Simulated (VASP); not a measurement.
# ZrB3 (P6_3/mcm) in VASP: relaxation of cell and atoms with PBE

Aim: the relaxation of cell and atoms of ZrB3 with PBE.

All numbers are computed with VASP 6.6.1; they aren't measurements. Logs are shortened: lines on timing, memory, paths and dates and some standing lists are left out, and cuts for length are marked.

## 1. The cell of the first run

Symmetry: P6_3/mcm, No. 193, hexagonal system. Conventional cell: a = 4.577 Å, b = 4.577 Å, c = 4.135 Å, α = 90.00°, β = 90.00°, γ = 120.00°. Zr (site symmetry -3m) has 6 B at 1.76 Å and 2 Zr at 2.07 Å within 2.3 Å. Within 2.3 Å of B (site symmetry m2m) lie 2 Zr at 1.76 Å.

## 2. Relaxation of cell and atoms, PBE

Contents of INCAR:

```
SYSTEM = ZrB3
PREC = Accurate ; ENCUT = 1230
EDIFF = 1E-7 ; ISMEAR = 0
SIGMA = 0.1 ; LREAL = .False.
LASPH = .True. ; NELM = 120
ALGO = Normal ; ISIF = 3
LWAVE = .False. ; LCHARG = .False.
GGA = PE ; IBRION = 2
NSW = 90 ; EDIFFG = -0.04
GGA_COMPAT = .False. ; NELMIN = 4
```

Contents of KPOINTS:

```
Automatic mesh
0
Gamma
  6 6 4
  0 0 0
```

Contents of POSCAR:

```
ZrB3
1.0
    4.5766734706      0.0000000000      0.0000000000
   -2.2883367353      3.9635154903      0.0000000000
    0.0000000000      0.0000000000      4.1345544708
Zr B
2 6
Direct
    0.0000000000      0.0000000000      0.0000000000
    0.0000000000      0.0000000000      0.5000000000
    0.3115000000      0.3115000000      0.2500000000
    0.0000000000      0.3115000000      0.7500000000
    0.6885000000      0.0000000000      0.2500000000
    0.6885000000      0.6885000000      0.7500000000
    0.0000000000      0.6885000000      0.2500000000
    0.3115000000      0.0000000000      0.7500000000
```

Potentials or basis: VASP PAW PBE potentials, release 64 (Zr_sv, B_h).

Launch:

```bash
$ cat potpaw_PBE.64/Zr_sv/POTCAR potpaw_PBE.64/B_h/POTCAR > POTCAR
$ mpirun -np 1 vasp_std > vasp.out
```

OUTCAR:

```text
SYSTEM = ZrB3
   PREC = Accurate
   ENCUT = 1230
   EDIFF = 1E-7
   ISMEAR = 0
   LREAL = .False.
   LASPH = .True.
   NELM = 120
   ISIF = 3
   GGA = PE
   IBRION = 2
   NSW = 90
   EDIFFG = -0.04
   NELMIN = 4

 ion  position               nearest neighbor table
   1  0.000  0.000  0.000-   3 1.76   4 1.76   6 1.76   7 1.76   5 1.76   8 1.76   2 2.07   2 2.07

   2  0.000  0.000  0.500-   3 1.76   4 1.76   6 1.76   7 1.76   5 1.76   8 1.76   1 2.07   1 2.07

   3  0.312  0.312  0.250-   1 1.76   2 1.76
   4  0.000  0.312  0.750-   1 1.76   2 1.76
   5  0.688  0.000  0.250-   1 1.76   2 1.76
   6  0.688  0.688  0.750-   1 1.76   2 1.76
   7  0.000  0.688  0.250-   1 1.76   2 1.76
   8  0.312  0.000  0.750-   1 1.76   2 1.76

  LATTYP: Found a hexagonal cell.
 ALAT       =     4.5766734706
 C/A-ratio  =     0.9033973032

  Lattice vectors:

 A1 = (   4.5766734706,   0.0000000000,   0.0000000000)
 A2 = (  -2.2883367353,   3.9635154903,   0.0000000000)
 A3 = (   0.0000000000,   0.0000000000,   4.1345544708)

Analysis of symmetry for initial positions (statically):
=====================================================================
 Subroutine PRICEL returns:
 Original cell was already a primitive cell.

 Routine SETGRP: Setting up the symmetry group for a
 hexagonal supercell.

 Subroutine GETGRP returns: Found 24 space group operations
 (whereof 12 operations were pure point group operations)
 out of a pool of 24 trial point group operations.

The static configuration has the point symmetry D_3d.
 The point group associated with its full space group is D_6h.

Analysis of symmetry for dynamics (positions and initial velocities):
=====================================================================
 Subroutine PRICEL returns:
 Original cell was already a primitive cell.

 Routine SETGRP: Setting up the symmetry group for a
 hexagonal supercell.

 Subroutine GETGRP returns: Found 24 space group operations
 (whereof 12 operations were pure point group operations)
 out of a pool of 24 trial point group operations.

The dynamic configuration has the point symmetry D_3d.
 The point group associated with its full space group is D_6h.

 Subroutine INISYM returns: Found 24 space group operations
 (whereof 12 operations are pure point group operations),
 and found     1 'primitive' translations

----------------------------------------------------------------------------------------
[... 93 lines left out ...]
   ISTART =      0    job   : 0-new  1-cont  2-samecut
   ICHARG =      2    charge: 1-file 2-atom 10-const
   ISPIN  =      1    spin polarized calculation?
   LNONCOLLINEAR =      F non collinear calculations
   LSORBIT =      F    spin-orbit coupling
   LASPH  =      T    aspherical Exc in radial PAW
   ENCUT  = 1230.0 eV  90.40 Ry    9.51 a.u.  13.09 13.09 11.82*2*pi/ulx,y,z
   NELM   =    120;   NELMIN=  4; NELMDL= -5     # of ELM steps
   EDIFF  = 0.1E-06   stopping-criterion for ELM
   LREAL  =      F    real-space projection
   EDIFFG = -.4E-01   stopping-criterion for IOM
   NSW    =     90    number of steps for IOM
   IBRION =      2    ionic relax: 0-MD 1-quasi-New 2-CG
   NFREE  =      1    steps in history (QN), initial steepest desc. (CG)
   ISIF   =      3    stress and relaxation
   ISYM   =      2    0-nonsym 1-usesym 2-fastsym
   POTIM  = 0.5000    time-step for ionic-motion
   TEBEG  =    0.0;   TEEND  =   0.0 temperature during run
   PSTRESS=    0.0 pullay stress
   NELECT =      42.0000    total number of electrons
   NUPDOWN=      -1.0000    fix difference up-down
   EMIN   =  10.00;   EMAX   =-10.00  energy-range for DOS
   EFERMI =   0.00;   METHOD = LEGACY
   ISMEAR =     0;   SIGMA  =   0.10  broadening in eV -4-tet -1-fermi 0-gaus
   EFERMI_NEDOS =   21; number of points for ismear=-14 and -15
   IALGO  =     38    algorithm
   IMIX   =      4    mixing-type and parameters
     AMIX     =   0.40;   BMIX     =  1.00
     AMIX_MAG =   1.60;   BMIX_MAG =  1.00
  volume/ion in A,a.u.               =       9.37        63.27
  Fermi-wavevector in a.u.,A,eV,Ry     =   1.349392  2.549981 24.774295  1.820859
  Thomas-Fermi vector in A             =   2.476983
   LORBIT       =      0    0 simple, 1 ext, 2 COOP (PROOUT), +10 PAW based schemes
   GGA     = PE    functional components
   LHFCALC =     F    Hartree Fock is set to
   AEXX    =    0.0000 exact exchange contribution
   IVDW    =     0    specifies the selected vdW correction
   LEPSILON=     F    determine dielectric tensor
   LRPA    =     F    only Hartree local field effects (RPA)
 conjugate gradient relaxation of ions
 non-spin polarized calculation
 Gauss-broadening in eV      SIGMA  =   0.10
  energy-cutoff  :     1230.00
  volume of cell :       75.00
 maximum number of plane-waves:      7404
 NGX is ok and might be reduce to    54

--------------------------------------- Ionic step        1  -------------------------------------------

 number of electron      42.0000000 magnetization

 Free energy of the ion-electron system (eV)
  ---------------------------------------------------
  ext. energy  EPLUGINS =         0.00000000
  ---------------------------------------------------
  free energy    TOTEN  =        -6.06767554 eV

  energy without entropy =       -6.04327068  energy(sigma->0) =       -6.05547311

------------------------ aborting loop because EDIFF is reached ----------------------------------------

  FORCE on cell =-STRESS in cart. coord.  units (eV):
  Direction    XX          YY          ZZ          XY          YZ          ZX
  --------------------------------------------------------------------------------------
  -------------------------------------------------------------------------------------
  Total       53.8379883     53.8379883    131.2899528      0.0000000      0.0000000      0.0000000
  in kB     1150.1121728   1150.1121727   2804.6771014      0.0000000      0.0000000      0.0000000
  external PRESSURE =    1701.6338156 kB  Pullay stress =       0.0000000 kB
[... 1958 lines left out ...]
     25      13.5668      0.00000
     26      13.5668      0.00000

[... ionic steps 4 to 24 ...]

--------------------------------------- Ionic step       25  -------------------------------------------

 number of electron      42.0000000 magnetization

------------------------ aborting loop because EDIFF is reached ----------------------------------------
[... 79 lines left out ...]
--------------------------------------- Ionic step       27  -------------------------------------------

 number of electron      42.0000000 magnetization

 Free energy of the ion-electron system (eV)
  ---------------------------------------------------
  ext. energy  EPLUGINS =         0.00000000
  ---------------------------------------------------
  free energy    TOTEN  =       -58.70986793 eV

  energy without entropy =      -58.69286471  energy(sigma->0) =      -58.70136632

 E-fermi :  10.8154     XC(G=0): -12.1289

 val. band max:       10.7714032793   @ k =   0.1667   0.1667   0.2500
 cond. band min:      10.8448404988   @ k =   0.3333   0.1667   0.0000
 fundamental gap:      0.0734372195
 Fermi energy:        10.8153603318
[... 642 lines left out ...]
  FREE ENERGIE OF THE ION-ELECTRON SYSTEM (eV)
  ---------------------------------------------------
  free  energy   TOTEN  =       -58.7098679311 eV

  energy  without entropy=      -58.6928647136  energy(sigma->0) =      -58.70136632

 reached required accuracy - stopping structural energy minimisation
```

OSZICAR:

```text
N       E                     dE             d eps       ncg     rms          rms(c)
DAV:   1     0.598908646329E+03    0.59891E+03   -0.37144E+04  1092   0.314E+03
DAV:   2     0.448537479783E+02   -0.55405E+03   -0.54321E+03  1186   0.561E+02
DAV:   3    -0.770278909772E+01   -0.52557E+02   -0.51402E+02  1814   0.138E+02
DAV:   4    -0.115621720675E+02   -0.38594E+01   -0.38222E+01  1632   0.314E+01
[... 380 lines left out ...]
DAV:   3    -0.587098689707E+02    0.41156E-05   -0.14828E-05  1516   0.247E-02    0.855E-03
DAV:   4    -0.587098683921E+02    0.57864E-06   -0.33740E-06  1572   0.917E-03    0.234E-03
DAV:   5    -0.587098681716E+02    0.22045E-06   -0.11725E-06  1504   0.677E-03    0.212E-03
DAV:   6    -0.587098679741E+02    0.19754E-06   -0.10159E-07   842   0.220E-03    0.797E-04
DAV:   7    -0.587098679311E+02    0.42999E-07   -0.33213E-08   578   0.122E-03
  27 F= -.58709868E+02 E0= -.58701366E+02  d E =-.463091E-02
```

CONTCAR:

```text
ZrB3
   1.00000000000000
     3.5891356409611941   -0.0000000000000000   -0.0000000000000000
    -1.7945678204805970    3.1082826427158374    0.0000000000000000
     0.0000000000000000    0.0000000000000000    7.1111524553077183
  Zr              B
     2     6
Direct
     0.0000000000000000    0.0000000000000000    0.0000000000000000
     0.0000000000000000    0.0000000000000000    0.5000000000000000
     0.5006406548153969    0.5006406548165999    0.2500000000000000
     0.0000000000012030    0.5006406548165999    0.7500000000000000
     0.4993593451858059    0.0000000000000000    0.2500000000000000
     0.4993593451846028    0.4993593451834000    0.7500000000000000
     0.9999999999987971    0.4993593451834000    0.2500000000000000
     0.5006406548141943    0.0000000000000000    0.7500000000000000

  0.00000000E+00  0.00000000E+00  0.00000000E+00
  0.00000000E+00  0.00000000E+00  0.00000000E+00
  0.00000000E+00  0.00000000E+00  0.00000000E+00
  0.00000000E+00  0.00000000E+00  0.00000000E+00
  0.00000000E+00  0.00000000E+00  0.00000000E+00
  0.00000000E+00  0.00000000E+00  0.00000000E+00
  0.00000000E+00  0.00000000E+00  0.00000000E+00
  0.00000000E+00  0.00000000E+00  0.00000000E+00
```

Wall time 75 min (1 thread of AMD EPYC 7R43 (Zen 3), shared host); peak memory 0.5 GiB.

What came out:

| Item | Value |
| --- | --- |
| Free energy | -58.7099 eV |
| Relaxed volume | 9.92 Å³/atom |
| Relaxed cell | a = 3.589 Å, b = 3.589 Å, c = 7.111 Å, α = 90.00°, β = 90.00°, γ = 120.00° |
| Space group after relaxing (to 0.1 Å) | P6/mmm (No. 191) |
| Pressure after relaxing | -0.4 GPa |
| Largest force after relaxing | 0.039 eV/Å |
| Band gap on the k mesh | zero (bands 21 and 22 overlap by 3.37 eV) |

Forces on the atoms (eV/Å):
```
Zr   0.000  0.000  0.000
Zr   0.000  0.000  0.000
B   -0.019 -0.034  0.000
B    0.019 -0.034  0.000
B    0.039  0.000  0.000
B    0.019  0.034  0.000
B   -0.019  0.034  0.000
B   -0.039  0.000  0.000
```

Final structure:
```yaml
crystal:
  lattice:
    - [3.58914, 0.00000, 0.00000]
    - [-1.79457, 3.10828, 0.00000]
    - [0.00000, 0.00000, 7.11115]
  atoms:
    - { symbol: Zr, position: [0.00000, 0.00000, 0.00000] }
    - { symbol: Zr, position: [0.00000, 0.00000, 0.50000] }
    - { symbol: B, position: [0.50064, 0.50064, 0.25000] }
    - { symbol: B, position: [0.00000, 0.50064, 0.75000] }
    - { symbol: B, position: [0.49936, 0.00000, 0.25000] }
    - { symbol: B, position: [0.49936, 0.49936, 0.75000] }
    - { symbol: B, position: [0.00000, 0.49936, 0.25000] }
    - { symbol: B, position: [0.50064, 0.00000, 0.75000] }
```

Caveat: the k points lie up to 0.34 Å⁻¹ apart in the final cell, too coarse for converged energies and pressures of a metal; a cell axis changed by over 15 % at a fixed basis, so the end point is rough.

The gap in the log of VASP goes by the Fermi energy; the results here count the filled bands.